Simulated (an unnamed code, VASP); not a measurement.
## Two plane-wave programs on Se

File INCAR:

```
SYSTEM = Se
  PREC = Accurate
  ENCUT = 600
  EDIFF = 1E-7
  ISMEAR = 0
  SIGMA = 0.1
  LREAL = .FALSE.
  LASPH = .TRUE.
  NELM = 80
  ALGO = Normal
  ISIF = 3
  LWAVE = .FALSE.
  LCHARG = .FALSE.
  GGA = PE
  IBRION = 2
  NSW = 90
  EDIFFG = -0.04
```

The input KPOINTS:

```
Automatic mesh
0
G
  4 4 8
  0 0 0
```

The input POSCAR:

```
Se
1.0
    4.9390283200      0.0000000000      0.0000000000
    0.0000000000      4.9390283200      0.0000000000
    0.0000000000      0.0000000000      2.3073144500
Se
3
Direct
    0.0000000000      0.0000000000      0.0000000000
    0.0000000000      0.5000000000      0.0000000000
    0.5000000000      0.0000000000      0.0000000000
```

Input for the unnamed code:

```yaml
crystal:
  lattice:
    - [4.93902832, 0.0, 0.0]
    - [0.0, 4.93902832, 0.0]
    - [0.0, 0.0, 2.30731445]
  atoms:
    - { symbol: Se, position: [0.0, 0.0, 0.0] }
    - { symbol: Se, position: [0.0, 0.5, 0.0] }
    - { symbol: Se, position: [0.5, 0.0, 0.0] }
basis:
  ecutwfc: 420
kpoints:
  mp_grid: { grid: [4, 4, 8] }
hamiltonian:
  xc: pbe
scf:
  occupations: { method: gaussian, width: 0.1 }
  lower_state_search: "off"
output:
  forces: true
  stress: true
  eigenvalues: true
relax:
  adjacent_minimum: "off"
  f_tol: 0.04
  max_steps: 70
  cell: { stress_tol: 0.4 }
```

Alike in both runs: task relaxation of cell and atoms; functional PBE; k mesh 4 × 4 × 8; occupations gaussian, width 0.1 eV; no spin polarisation.

|  | VASP | unnamed code |
| --- | --- | --- |
| version | VASP 6.6.1 | unnamed code |
| potentials or method | VASP PAW PBE potentials, release 64 (Se), cutoff 600 eV | scalar-relativistic, plane waves, PAW |
| valence electrons in the cell | 18 | 48 |

The unnamed code gave:

```
gap on the k mesh at the Fermi level, each at its own relaxed structure (eV) : none
relaxed volume (Å³/atom)                                                     : 27.00
relaxed cell length with the largest relative difference (Å)                 : 5.465
```

Question: What did VASP give for the same quantities?

Answer: gap on the k mesh at the Fermi level, each at its own relaxed structure (eV): none; relaxed volume (Å³/atom): 27.03; relaxed cell length with the largest relative difference (Å): 5.468.

A gap of «none» marks a metal or a gap that the smearing closes. VASP's potentials hold 18 valence electrons a cell and the unnamed code's 48, so a difference there can come from the potentials and not from the codes.

Noted on VASP's run: the volume moved by over 15 %.

How long it took:

|  | unnamed code | VASP |
| --- | --- | --- |
| wall time | 25 s | not given |
| run on | 1 thread | 1 core |
| processor | Arm Neoverse V2 | Intel Xeon 6975P-C (Granite Rapids) |
| launch command | `dft run input.yaml --threads 1 --pin off --max-ram 2560MiB --backend cpu --events-out ev --progress --plain --runs-dir out` | `mpirun -np 1 vasp_std > vasp.out` |

Each run was timed once on a host shared with other jobs, which can slow it. The unnamed code's time covers its whole relaxation, of 9 steps. The unnamed code was a development build.
